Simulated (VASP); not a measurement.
Input of a VASP 6.6.1 run:

File INCAR:

```
SYSTEM = CuO
PREC = Accurate
ENCUT = 600
EDIFF = 1E-6
ISMEAR = -1
SIGMA = 0.05
LREAL = .FALSE.
LASPH = .TRUE.
NELM = 80
ALGO = Normal
ISIF = 3
LWAVE = .FALSE.
LCHARG = .FALSE.
GGA = CA
IBRION = 2
NSW = 60
EDIFFG = -0.01
```

KPOINTS

```
regular mesh
0
G
  10 10 6
  0 0 0
```

The input POSCAR:

```
CuO
1.0
    0.0000000000     -2.1165600000     -2.1165600000
   -2.1165600000      0.0000000000     -2.1165600000
    2.1165600000      2.1165600000     -4.2331200000
Cu O
2 2
Direct
    0.5038875400      0.4769880100      0.4880064000
    0.0038875400      0.9769880100      0.9880064000
    0.7461124600      0.7730119900      0.7619936000
    0.2461124600      0.2730119900      0.2619936000
```

Potentials or basis: VASP PAW LDA potentials, release 64 (Cu, O).

Launch:

```sh
$ cat potpaw_LDA.64/Cu/POTCAR potpaw_LDA.64/O/POTCAR > POTCAR
$ mpirun -np 1 vasp_std > vasp.out
```

Problem. Estimate the relaxed volume.

Solution. 8.78 Å³/atom.

Problem. Estimate the relaxed cell.

Solution. a = 2.914 Å, b = 2.917 Å, c = 5.053 Å, α = 73.31°, β = 73.35°, γ = 60.07°.

Problem. Estimate the band gap on the k mesh.

Solution. Zero (bands 17 and 18 overlap by 1.33 eV).

Problem. What does it give for the space group after relaxing (to 0.1 Å)?

Solution. Fm-3m (No. 225).

Stress tensor (GPa, compression positive):
```
-0.01 -0.01 -0.05
-0.01  0.01  0.04
-0.05  0.04  0.09
```

Caveat: semilocal functionals often make such compounds metallic where correlation or magnetic order opens a gap, which also shifts bond lengths. With open d or f shells a metallic result of LDA can be an artefact of self-interaction; +U or a hybrid may open a gap.

Run time: the LDA cell relaxation behind this (4 atoms in its input) took 14 min of wall time on one MPI rank of Intel Xeon 6975P-C (Granite Rapids). The host was shared with other jobs.
